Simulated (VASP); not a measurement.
# AlGaN2 (Immm) in VASP: single point with PBE

Aim: the single point of AlGaN2 with PBE.

Everything below comes from runs of VASP 6.6.1. Logs are shortened: lines on timing, memory, paths and dates and some standing lists are left out, and cuts for length are marked.

## Step 1: The cell of the first run

The structure is orthorhombic, space group Immm (No. 71). Conventional cell: a = 4.294 Å, b = 4.506 Å, c = 6.885 Å, α = 90.00°, β = 90.00°, γ = 90.00°. Within 3.0 Å of Al (site symmetry mmm) lie 2 Ga at 2.25 Å and 4 N at 2.70 Å. Ga (site symmetry mmm) has 2 N at 1.48 Å within 2.0 Å. N (site symmetry 2mm) has 1 N at 1.32 Å and 1 Ga at 1.48 Å within 1.8 Å.

## Step 2: Single point, PBE

The input, INCAR:

```
SYSTEM = AlGaN2
  ALGO = Normal
  EDIFF = 1E-7
  ENCUT = 520
  GGA = PE
  ISIF = 2
  ISMEAR = 0
  LASPH = .TRUE.
  LCHARG = .FALSE.
  LREAL = .FALSE.
  LWAVE = .FALSE.
  NBANDS = 21
  NELM = 60
  PREC = Accurate
  SIGMA = 0.1
```

The input, KPOINTS:

```
k-points
0
G
  6 6 6
  0 0 0
```

The input, POSCAR:

```
AlGaN2
1.0
   -2.1467967500      2.2528773900      3.4423461400
    2.1467967500     -2.2528773900      3.4423461400
    2.1467967500      2.2528773900     -3.4423461400
Al Ga N
1 1 2
Direct
    0.5000000000      0.5000000000      0.0000000000
    0.0000000000      0.5000000000      0.5000000000
    0.0000000000      0.8457910800      0.8457910800
    0.0000000000      0.1542089200      0.1542089200
```

Potentials or basis: VASP PAW PBE potentials, release 64 (Al, Ga_d, N).

Started as:

```bash
$ cat potpaw_PBE.64/Al/POTCAR potpaw_PBE.64/Ga_d/POTCAR potpaw_PBE.64/N/POTCAR > POTCAR
$ mpirun -np 1 vasp_std > vasp.out
```

OUTCAR:

```text
SYSTEM = AlGaN2
   EDIFF = 1E-7
   ENCUT = 520
   GGA = PE
   ISIF = 2
   ISMEAR = 0
   LASPH = .TRUE.
   LREAL = .FALSE.
   NELM = 60
   PREC = Accurate

 ion  position               nearest neighbor table
   1  0.500  0.500  0.000-   2 2.25   2 2.25
   2  0.000  0.500  0.500-   3 1.48   4 1.48   1 2.25   1 2.25
   3  0.000  0.846  0.846-   4 1.32   2 1.48
   4  0.000  0.154  0.154-   3 1.32   2 1.48

  LATTYP: Found a body centered orthorhombic cell.
 ALAT       =     4.2935935000
 B/A-ratio  =     1.0494134529
 C/A-ratio  =     1.6034802270

  Lattice vectors:

 A1 = (  -2.1467967500,   2.2528773900,   3.4423461400)
 A2 = (   2.1467967500,  -2.2528773900,   3.4423461400)
 A3 = (   2.1467967500,   2.2528773900,  -3.4423461400)

Analysis of symmetry for initial positions (statically):
=====================================================================
 Subroutine PRICEL returns:
 Original cell was already a primitive cell.

 Routine SETGRP: Setting up the symmetry group for a
 body centered orthorhombic supercell.

 Subroutine GETGRP returns: Found  8 space group operations
 (whereof  8 operations were pure point group operations)
 out of a pool of  8 trial point group operations.

The static configuration has the point symmetry D_2h.

Analysis of symmetry for dynamics (positions and initial velocities):
=====================================================================
 Subroutine PRICEL returns:
 Original cell was already a primitive cell.

 Routine SETGRP: Setting up the symmetry group for a
 body centered orthorhombic supercell.

 Subroutine GETGRP returns: Found  8 space group operations
 (whereof  8 operations were pure point group operations)
 out of a pool of  8 trial point group operations.

The dynamic configuration has the point symmetry D_2h.

 Subroutine INISYM returns: Found  8 space group operations
 (whereof  8 operations are pure point group operations),
 and found     1 'primitive' translations

----------------------------------------------------------------------------------------

                                     Primitive cell

  volume of cell :      66.5952

  direct lattice vectors                    reciprocal lattice vectors
    -2.146796750  2.252877390  3.442346140     0.000000000  0.221938399  0.145249774
     2.146796750 -2.252877390  3.442346140     0.232905141  0.000000000  0.145249774
     2.146796750  2.252877390 -3.442346140     0.232905141  0.221938399  0.000000000

  length of vectors
     4.640467624  4.640467624  4.640467624     0.265243567  0.274485522  0.321716424

  position of ions in fractional coordinates (direct lattice)
     0.500000000  0.500000000  0.000000000
     0.000000000  0.500000000  0.500000000
     0.000000000  0.845791080  0.845791080
     0.000000000  0.154208920  0.154208920

  ion indices of the primitive-cell ions
   primitive index   ion index
                 1           1
                 2           2
                 3           3
                 4           4

----------------------------------------------------------------------------------------

 KPOINTS: k-points

Automatic generation of k-mesh.
 Grid dimensions read from file:
 generate k-points for:    6    6    6

 Generating k-lattice:

  Cartesian coordinates                     Fractional coordinates (reciprocal lattice)
     0.000000000  0.036989733  0.024208296     0.166666667  0.000000000  0.000000000
     0.038817524  0.000000000  0.024208296     0.000000000  0.166666667  0.000000000
     0.038817524  0.036989733  0.000000000     0.000000000  0.000000000  0.166666667

  Length of vectors
     0.044207261  0.045747587  0.053619404

  Shift w.r.t. Gamma in fractional coordinates (k-lattice)
     0.000000000  0.000000000  0.000000000

 Subroutine IBZKPT returns following result:
 ===========================================

 Found     46 irreducible k-points:

 Following reciprocal coordinates:
            Coordinates               Weight
  0.000000  0.000000  0.000000      1.000000
  0.166667  0.000000 -0.000000      4.000000
  0.333333 -0.000000  0.000000      4.000000
  0.500000  0.000000  0.000000      2.000000
  0.000000  0.166667 -0.000000      4.000000
  0.166667  0.166667 -0.000000      8.000000
[... 16 lines left out ...]
 -0.166667  0.166667  0.166667      2.000000
  0.166667  0.333333  0.166667      4.000000
 [... further k-points ...]
   k-points           NKPTS =     46   k-points in BZ     NKDIM =     46   number of bands    NBANDS=     21
   number of dos      NEDOS =    301   number of ions     NIONS =      4
   total plane-waves  NPLWV =  46656
   dimension x,y,z NGX =    36 NGY =   36 NGZ =   36
   dimension x,y,z NGXF=    72 NGYF=   72 NGZF=   72
   ions per type =               1   1   2
   NGX,Y,Z   is equivalent  to a cutoff of  12.90, 12.90, 12.90 a.u.
   NGXF,Y,Z  is equivalent  to a cutoff of  25.79, 25.79, 25.79 a.u.
 SYSTEM =  AlGaN2
   PREC   = accura    normal or accurate (medium, high low for compatibility)
   ISTART =      0    job   : 0-new  1-cont  2-samecut
   ICHARG =      2    charge: 1-file 2-atom 10-const
   ISPIN  =      1    spin polarized calculation?
   LNONCOLLINEAR =      F non collinear calculations
   LSORBIT =      F    spin-orbit coupling
   LASPH  =      T    aspherical Exc in radial PAW
   ENCUT  =  520.0 eV  38.22 Ry    6.18 a.u.   8.63  8.63  8.63*2*pi/ulx,y,z
   NELM   =     60;   NELMIN=  2; NELMDL= -5     # of ELM steps
   EDIFF  = 0.1E-06   stopping-criterion for ELM
   LREAL  =      F    real-space projection
   EDIFFG = 0.1E-05   stopping-criterion for IOM
   NSW    =      0    number of steps for IOM
   IBRION =     -1    ionic relax: 0-MD 1-quasi-New 2-CG
   NFREE  =      0    steps in history (QN), initial steepest desc. (CG)
   ISIF   =      2    stress and relaxation
   ISYM   =      2    0-nonsym 1-usesym 2-fastsym
   POTIM  = 0.5000    time-step for ionic-motion
   TEBEG  =    0.0;   TEEND  =   0.0 temperature during run
   PSTRESS=    0.0 pullay stress
   NELECT =      26.0000    total number of electrons
   NUPDOWN=      -1.0000    fix difference up-down
   EMIN   =  10.00;   EMAX   =-10.00  energy-range for DOS
   EFERMI =   0.00;   METHOD = LEGACY
   ISMEAR =     0;   SIGMA  =   0.10  broadening in eV -4-tet -1-fermi 0-gaus
   EFERMI_NEDOS =   21; number of points for ismear=-14 and -15
   IALGO  =     38    algorithm
   IMIX   =      4    mixing-type and parameters
     AMIX     =   0.40;   BMIX     =  1.00
     AMIX_MAG =   1.60;   BMIX_MAG =  1.00
  volume/ion in A,a.u.               =      16.65       112.35
  Fermi-wavevector in a.u.,A,eV,Ry     =   1.196515  2.261086 19.478767  1.431649
  Thomas-Fermi vector in A             =   2.332454
   LORBIT       =      0    0 simple, 1 ext, 2 COOP (PROOUT), +10 PAW based schemes
   GGA     = PE    functional components
   LHFCALC =     F    Hartree Fock is set to
   AEXX    =    0.0000 exact exchange contribution
   IVDW    =     0    specifies the selected vdW correction
   LEPSILON=     F    determine dielectric tensor
   LRPA    =     F    only Hartree local field effects (RPA)
 non-spin polarized calculation
 Gauss-broadening in eV      SIGMA  =   0.10
  energy-cutoff  :      520.00
  volume of cell :       66.60
 maximum number of plane-waves:      1819
 NGX is ok and might be reduce to    36
   NGX = 17   NGY = 17   NGZ = 17

 number of electron      25.9999996 magnetization

 Free energy of the ion-electron system (eV)
  ---------------------------------------------------
  ext. energy  EPLUGINS =         0.00000000
  ---------------------------------------------------
  free energy    TOTEN  =       -12.99697416 eV

  energy without entropy =      -12.98818288  energy(sigma->0) =      -12.99257852

 E-fermi :   4.5303     XC(G=0):  -9.0826

 val. band max:        4.5169740265   @ k =   0.5000   0.0000   0.0000
 cond. band min:       4.5393932818   @ k =   0.5000  -0.1667   0.1667
 fundamental gap:      0.0224192553
 Fermi energy:         4.5302853646

 k-point     1 :       0.0000    0.0000    0.0000
  band No.  band energies     occupation
      1     -17.3004      2.00000
      2     -12.9987      2.00000
      3     -12.2831      2.00000
      4     -12.1371      2.00000
      5     -11.9897      2.00000
      6     -11.8856      2.00000
[... 13 lines left out ...]
     20       9.9637      0.00000
     21      12.8532      0.00000

 k-point     2 :       0.1667    0.0000   -0.0000
  band No.  band energies     occupation
      1     -17.2922      2.00000
      2     -12.9918      2.00000
      3     -12.2834      2.00000
      4     -12.1361      2.00000
      5     -11.9843      2.00000
      6     -11.8853      2.00000
[... 13 lines left out ...]
     20      11.6286      0.00000
     21      12.8301      0.00000

 k-point     3 :       0.3333   -0.0000    0.0000
  band No.  band energies     occupation
      1     -17.2757      2.00000
      2     -12.9781      2.00000
      3     -12.2841      2.00000
      4     -12.1340      2.00000
      5     -11.9735      2.00000
      6     -11.8846      2.00000
[... 13 lines left out ...]
     20      12.5722      0.00000
     21      13.4799      0.00000
[... 457 lines left out ...]
 k-point    23 :      -0.1667    0.1667    0.1667
  band No.  band energies     occupation
      1     -16.6436      2.00000
      2     -14.6210      2.00000
      3     -12.3257      2.00000
      4     -12.1759      2.00000
      5     -12.0155      2.00000
      6     -11.8837      2.00000
[... 13 lines left out ...]
     20      10.4873      0.00000
     21      12.8415      0.00000

 k-point    24 :       0.1667    0.3333    0.1667
  band No.  band energies     occupation
      1     -16.0771      2.00000
      2     -15.4033      2.00000
      3     -12.3433      2.00000
      4     -12.1872      2.00000
      5     -11.9947      2.00000
      6     -11.8834      2.00000
[... 13 lines left out ...]
     20      13.1257      0.00000
     21      13.2754      0.00000

 [... further k-points ...]

------------------------ aborting loop because EDIFF is reached ----------------------------------------

  FORCE on cell =-STRESS in cart. coord.  units (eV):
  Direction    XX          YY          ZZ          XY          YZ          ZX
  --------------------------------------------------------------------------------------
  -------------------------------------------------------------------------------------
  Total       42.9476483     15.3422180     -0.3527280      0.0000000      0.0000000      0.0000000
  in kB     1033.2536679    369.1099191     -8.4860880      0.0000000      0.0000000      0.0000000
  external PRESSURE =     464.6258330 kB  Pullay stress =       0.0000000 kB

 VOLUME and BASIS-vectors are now :
 -----------------------------------------------------------------------------
  energy-cutoff  :      520.00
  volume of cell :       66.60
      direct lattice vectors                 reciprocal lattice vectors
    -2.146796750  2.252877390  3.442346140     0.000000000  0.221938399  0.145249774
     2.146796750 -2.252877390  3.442346140     0.232905141  0.000000000  0.145249774
     2.146796750  2.252877390 -3.442346140     0.232905141  0.221938399  0.000000000

 POSITION                                       TOTAL-FORCE (eV/Angst)
 -----------------------------------------------------------------------------------
      0.00000      0.00000      3.44235         0.000000     -0.000000      0.000000
      2.14680      0.00000      0.00000         0.000000      0.000000      0.000000
      3.63148      0.00000      0.00000        17.462990      0.000000     -0.000000
      0.66211      0.00000      0.00000       -17.462990     -0.000000      0.000000
 -----------------------------------------------------------------------------------
    total drift:                                0.000000     -0.000000      0.000000

  FREE ENERGIE OF THE ION-ELECTRON SYSTEM (eV)
  ---------------------------------------------------
  free  energy   TOTEN  =       -12.9969741587 eV

  energy  without entropy=      -12.9881828751  energy(sigma->0) =      -12.99257852
```

Run time: 73 s. Hardware: 1 thread of AMD EPYC 7R13 (Zen 3), shared host; peak memory 0.2 GiB.

Results:

```yaml
Free_energy: -12.9970 eV
Pressure: 46.5 GPa
Largest_force: 17.463 eV/Å
Band_gap_on_the_k_mesh: zero (band 13 reaches 4.71 eV, above the bottom of band 14 at 4.40 eV)
```

Forces on the atoms (eV/Å):
```
Al    0.000   0.000   0.000
Ga    0.000   0.000   0.000
N    17.463   0.000   0.000
N   -17.463   0.000   0.000
```

Stress tensor (GPa, compression positive):
```
103.33   0.00   0.00
  0.00  36.91   0.00
  0.00   0.00  -0.85
```

Levels at points of the mesh, in eV from the Fermi level:
| k point | band 10 | band 11 | band 12 | band 13 | band 14 | band 15 | band 16 | band 17 |
| --- | --- | --- | --- | --- | --- | --- | --- | --- |
| (0.00, 0.00, 0.00) | -6.50 | -3.34 | -0.68 | -0.47 | 0.10 | 1.25 | 3.16 | 4.43 |
| (0.50, 0.00, 0.00) | -6.79 | -2.87 | -1.43 | -0.03 | -0.01 | 2.07 | 2.47 | 4.90 |
| (0.00, 0.50, 0.00) | -5.81 | -4.82 | -3.71 | -3.20 | 0.39 | 1.97 | 3.14 | 3.52 |
| (0.50, 0.50, 0.00) | -6.32 | -5.71 | -3.25 | -0.04 | 0.74 | 1.35 | 1.81 | 3.96 |
| (0.50, 0.50, 0.50) | -7.55 | -3.05 | -0.50 | -0.13 | 0.08 | 0.15 | 2.43 | 3.31 |

Caveat: forces of over 1 eV/Å act on the atoms, so gaps and moduli don't describe the material at rest.
